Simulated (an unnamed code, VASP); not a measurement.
**Tl: VASP beside the unnamed code**

```
CELL_PARAMETERS angstrom
3.40140 0.00000 0.00000
-1.70070 2.94570 0.00000
0.00000 0.00000 5.44300
ATOMIC_POSITIONS crystal
Tl 0.33333 0.66667 0.25000
Tl 0.66667 0.33333 0.75000
```

Alike in both runs: task single point; functional LDA; k mesh 11 × 11 × 6; occupations gaussian, width 1 eV; no spin polarisation.

|  | VASP | unnamed code |
| --- | --- | --- |
| version | VASP 6.6.1 | unnamed code |
| potentials or method | VASP PAW LDA potentials, release 64 (Tl_d) | plane waves (420 eV) with PAW, scalar-relativistic |
| plane-wave cutoff (eV) | 520 | 420 |
| valence electrons in the cell | 26 | 26 |

VASP gave:

| Quantity | Value |
| --- | --- |
| pressure (GPa) | 0.7 |
| traceless stress, the component that is largest in VASP (GPa) | 0.15 |

Question: Estimate the unnamed code's values.

Answer: Pressure (GPa): 0.6; traceless stress, the component that is largest in VASP (GPa): 0.13.

The unnamed code warns that its potentials were made for another functional, while VASP's fit it. LDA's correlation is that of Perdew and Zunger in VASP and of Perdew and Wang (1992) in the unnamed code.

Spin-orbit coupling is off throughout.

Run times:

- unnamed code: 1.4 s of wall time on 2 threads of an Arm Neoverse V1, started by `dft run input.yaml --threads 2 --pin off --max-ram 5120MiB --backend cpu --events-out ev --progress --plain --runs-dir out`.

Each run was timed once on a shared host, so it is rough. A time includes anything else that the run computed. The unnamed code was a development build. These times show the scale of the cost.
